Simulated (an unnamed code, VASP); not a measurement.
**SiNi2: VASP beside the unnamed code**

Contents of INCAR:

```
SYSTEM = SiNi2
  PREC = Accurate
  ENCUT = 520
  EDIFF = 1E-6
  ISMEAR = 0
  SIGMA = 0.15
  LREAL = .False.
  LASPH = .True.
  NELM = 60
  ALGO = Fast
  ISIF = 2
  LWAVE = .False.
  LCHARG = .False.
  GGA = PS
  NBANDS = 33
```

File KPOINTS:

```
Automatic mesh
0
Gamma
  12 12 10
  0 0 0
```

Contents of POSCAR:

```
SiNi2
1.0
    3.8684636248      0.0000000000      0.0000000000
   -1.9342318124      3.3501877727      0.0000000000
    0.0000000000      0.0000000000      4.9169852794
Si Ni
2 4
Direct
    0.3333333333      0.6666666667      0.6955894371
    0.6666666667      0.3333333333      0.3044105629
    0.0000000000      0.0000000000      0.0000000000
    0.0000000000      0.0000000000      0.5000000000
    0.3333333333      0.6666666667      0.1889870046
    0.6666666667      0.3333333333      0.8110129954
```

Input for the unnamed code:

```yaml
crystal:
  lattice:
    - [3.8684636248, 0.0, 0.0]
    - [-1.9342318124, 3.3501877727, 0.0]
    - [0.0, 0.0, 4.9169852794]
  atoms:
    - { symbol: Si, position: [0.3333333333, 0.6666666667, 0.6955894371] }
    - { symbol: Si, position: [0.6666666667, 0.3333333333, 0.3044105629] }
    - { symbol: Ni, position: [0.0, 0.0, 0.0] }
    - { symbol: Ni, position: [0.0, 0.0, 0.5] }
    - { symbol: Ni, position: [0.3333333333, 0.6666666667, 0.1889870046] }
    - { symbol: Ni, position: [0.6666666667, 0.3333333333, 0.8110129954] }
basis:
  ecutwfc: 420
kpoints:
  mp_grid: { grid: [12, 12, 10] }
hamiltonian:
  xc: pbesol
scf:
  occupations: { method: gaussian, width: 0.15 }
output:
  forces: true
  stress: true
  eigenvalues: true
```

Change from the starting cell: mode 4 (122.1 1/cm) frozen in, largest displacement -0.300 Å.

Alike in both runs: task single point; functional PBEsol; k mesh 12 × 12 × 10; occupations gaussian, width 0.15 eV; no spin polarisation.

```csv
,VASP,unnamed code
version,VASP 6.6.1,unnamed code
potentials or method,"VASP PAW PBE potentials, release 64 (Si, Ni)","scalar-relativistic, plane waves, PAW"
plane-wave cutoff (eV),520,420
valence electrons in the cell,48,80
```

The unnamed code gave:

* gap on the k mesh at the Fermi level (eV): none
* pressure (GPa): -0.9
* traceless stress, the component that is largest in VASP (GPa): -2.34
* rms of the force components (eV/Å): 0.330

Q: What did VASP give for the same quantities?

A: gap on the k mesh at the Fermi level (eV): none; pressure (GPa): -0.7; traceless stress, the component that is largest in VASP (GPa): -2.40; rms of the force components (eV/Å): 0.322.

VASP's potentials were made for PBE, not for PBEsol. Atom by atom the forces differ by 0.008 eV/Å (rms over components). A gap of «none» marks a metal or a gap that the smearing closes. VASP's potentials hold 48 valence electrons a cell and the unnamed code's 80, so a difference there can come from the potentials and not from the codes.

Cost of the runs:

- unnamed code: 24 s of wall time on 2 threads of an Intel Xeon at 2.5 GHz (Skylake/Cascade Lake), started by `dft run input.yaml --threads 2 --pin off --max-ram 5120MiB --backend cpu --events-out ev --progress --plain --runs-dir out`.

Each run was timed once on a host shared with other jobs, which can slow it. A run may also have computed things that aren't shown. The unnamed code was a development build.
